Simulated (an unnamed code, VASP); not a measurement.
## One calculation of PC4, two programs

```
P C
1.0
    -2.95533    2.95533    1.83486
     2.95533   -2.95533    1.83486
     2.95533    2.95533   -1.83486
P C
1 4
Direct
  0.00000 0.00000 0.00000
  0.60342 0.20474 0.80816
  0.39658 0.79526 0.19184
  0.20474 0.39658 0.60133
  0.79526 0.60342 0.39867
```

Change from the starting cell: species swapped into the VAu4 type (I4/m, No. 87).

Alike in both runs: task single point; functional PBE; k mesh 6 × 6 × 6; occupations gaussian, width 0.1 eV; no spin polarisation.

|  | VASP | unnamed code |
| --- | --- | --- |
| version | VASP 6.6.1 | unnamed code |
| potentials or method | VASP PAW PBE potentials, release 64 (P, C) | scalar-relativistic, plane waves, PAW |
| plane-wave cutoff (eV) | 520 | 420 |
| valence electrons in the cell | 21 | 21 |

```tsv
	VASP	unnamed code	unnamed code less VASP
gap on the k mesh at the Fermi level (eV)	none	none	-
pressure (GPa)	-25.6	-25.6	+0.01
traceless stress, the component that is largest in VASP (GPa)	-0.05	-0.05	+0.002
rms of the force components (eV/Å)	0.172	0.172	-0.0002
```

Atom by atom the forces differ by 0.000 eV/Å (rms over components). A gap of «none» marks a metal or a gap that the smearing closes.

Cost of the runs:

|  | VASP | unnamed code |
| --- | --- | --- |
| wall time | not given | 5.2 s |
| run on | 1 core | 1 thread |
| processor | Intel Xeon Platinum 8488C (Sapphire Rapids) | Intel Xeon at 2.5 GHz (Skylake/Cascade Lake) |
| launch command | `mpirun -np 1 vasp_std > vasp.out` | `dft run input.yaml --threads 1 --pin off --max-ram 2560MiB --backend cpu --events-out ev --progress --plain --runs-dir out` |

Each run was timed once on a host shared with other jobs, which can slow it. A time includes anything else that the run computed. The unnamed code was a development build. These times show the scale of the cost.
